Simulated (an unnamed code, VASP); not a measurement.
**AlCu3: VASP beside the unnamed code**

Contents of INCAR:

```
SYSTEM = AlCu3
PREC = Accurate ; ENCUT = 520
EDIFF = 1E-6 ; ISMEAR = -1
SIGMA = 0.05 ; LREAL = .FALSE.
LASPH = .TRUE. ; NELM = 60
ALGO = Normal ; ISIF = 2
LWAVE = .FALSE. ; LCHARG = .FALSE.
GGA = PS ; NBANDS = 26
```

Contents of KPOINTS:

```
Automatic mesh
0
G
  7 7 7
  0 0 0
```

The input POSCAR:

```
AlCu3
1.0
    3.6373766700      0.0000000000      0.0000000000
    0.0000000000      3.6373766700      0.0000000000
    0.0000000000      0.0000000000      3.6373766700
Cu Al
3 1
Direct
    0.0000000000      0.5000000000      0.5000000000
    0.5000000000      0.0000000000      0.5000000000
    0.5000000000      0.5000000000      0.0000000000
    0.0000000000      0.0000000000      0.0000000000
```

File input.yaml:

```yaml
crystal:
  lattice:
    - [3.63737667, 0.0, 0.0]
    - [0.0, 3.63737667, 0.0]
    - [0.0, 0.0, 3.63737667]
  atoms:
    - { symbol: Cu, position: [0.0, 0.5, 0.5] }
    - { symbol: Cu, position: [0.5, 0.0, 0.5] }
    - { symbol: Cu, position: [0.5, 0.5, 0.0] }
    - { symbol: Al, position: [0.0, 0.0, 0.0] }
hamiltonian:
  xc: pbesol
  pseudopotentials: { kind: paw }
kpoints:
  mp_grid: { grid: [7, 7, 7] }
scf:
  occupations: { method: fermi_dirac, width: 0.05 }
output:
  forces: true
  stress: true
  eigenvalues: true
```

Alike in both runs: task single point; functional PBEsol; k mesh 7 × 7 × 7; occupations fermi-dirac, width 0.05 eV; no spin polarisation.

|  | VASP | unnamed code |
| --- | --- | --- |
| version | VASP 6.6.1 | unnamed code |
| potentials or method | VASP PAW PBE potentials, release 64 (Cu, Al) | unnamed-code PAW |
| plane-wave cutoff (eV) | 520 | 420 |
| valence electrons in the cell | 36 | 60 |

The unnamed code gave:

| Item | Value |
| --- | --- |
| gap on the k mesh at the Fermi level (eV) | none |
| pressure (GPa) | -0.7 |

Question: What did VASP give for the same quantities?

Answer: gap on the k mesh at the Fermi level (eV): none; pressure (GPa): -0.3.

VASP's potentials were made for PBE, not for PBEsol. A gap of «none» marks a metal or a gap that the smearing closes. The functional is the same, so the differences come from potentials, cutoffs and numerics. VASP's potentials hold 36 valence electrons a cell and the unnamed code's 60, so a difference there can come from the potentials and not from the codes.

Run times:

|  | VASP | unnamed code |
| --- | --- | --- |
| wall time | not given | 0.78 s |
| run on | 1 core | 2 threads |
| processor | AMD EPYC 9R45 (Zen 5) | Intel Xeon 6975P-C (Granite Rapids) |
| launch command | `mpirun -np 1 vasp_std > vasp.out` | `dft run input.yaml --threads 2 --pin off --max-ram 5632MiB --backend cpu --events-out ev --progress --plain --runs-dir out` |

Each run was timed once on a shared host, so it is rough. A run may also have computed things that aren't shown. The unnamed code was a development build. These times show the scale of the cost.
